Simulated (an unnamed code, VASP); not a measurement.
## Two plane-wave programs on PtSe2

```
CELL_PARAMETERS angstrom
3.77174 0.00000 0.00000
-1.88587 3.26642 0.00000
0.00000 0.00000 4.82020
ATOMIC_POSITIONS crystal
Pt 0.00000 0.00000 0.00000
Se 0.33333 0.66667 0.26556
Se 0.66667 0.33333 0.73444
```

Alike in both runs: functional PBE; dispersion D3(BJ); k mesh 15 × 15 × 10; occupations methfessel-paxton of order 1, width 0.2 eV; no spin polarisation.

The unnamed code relaxed the structure, and its values are those at the end. VASP's run is a single point on that final structure, the one shown.

|  | VASP | unnamed code |
| --- | --- | --- |
| version | VASP 6.6.1 | unnamed code |
| potentials or method | VASP PAW PBE potentials, release 64 (Pt, Se) | scalar-relativistic, plane waves, PAW |
| plane-wave cutoff (eV) | 500 | 420 |
| valence electrons in the cell | 22 | 50 |

|  | VASP | unnamed code | unnamed code less VASP |
| --- | --- | --- | --- |
| gap on the k mesh at the Fermi level (eV) | none | none | - |
| pressure (GPa) | 0.0 | 0.0 | +0.02 |

A gap of «none» marks a metal or a gap that the smearing closes. VASP's potentials hold 22 valence electrons a cell and the unnamed code's 50, so a difference there can come from the potentials and not from the codes.

Spin-orbit coupling is off throughout.

Run times:

|  | unnamed code | VASP |
| --- | --- | --- |
| wall time | 135 s | not given |
| run on | 1 thread | 1 core |
| processor | Arm Neoverse V1 | Intel Xeon 8259CL |
| launch command | `dft run input.yaml --threads 1 --pin off --max-ram 3072MiB --backend cpu --events-out ev --progress --plain --runs-dir out` | `mpirun -np 1 vasp_std > vasp.out` |

Each run was timed once on a shared host, so it is rough. The unnamed code's time covers its whole relaxation, of 6 steps. The unnamed code was a development build. These times show the scale of the cost.
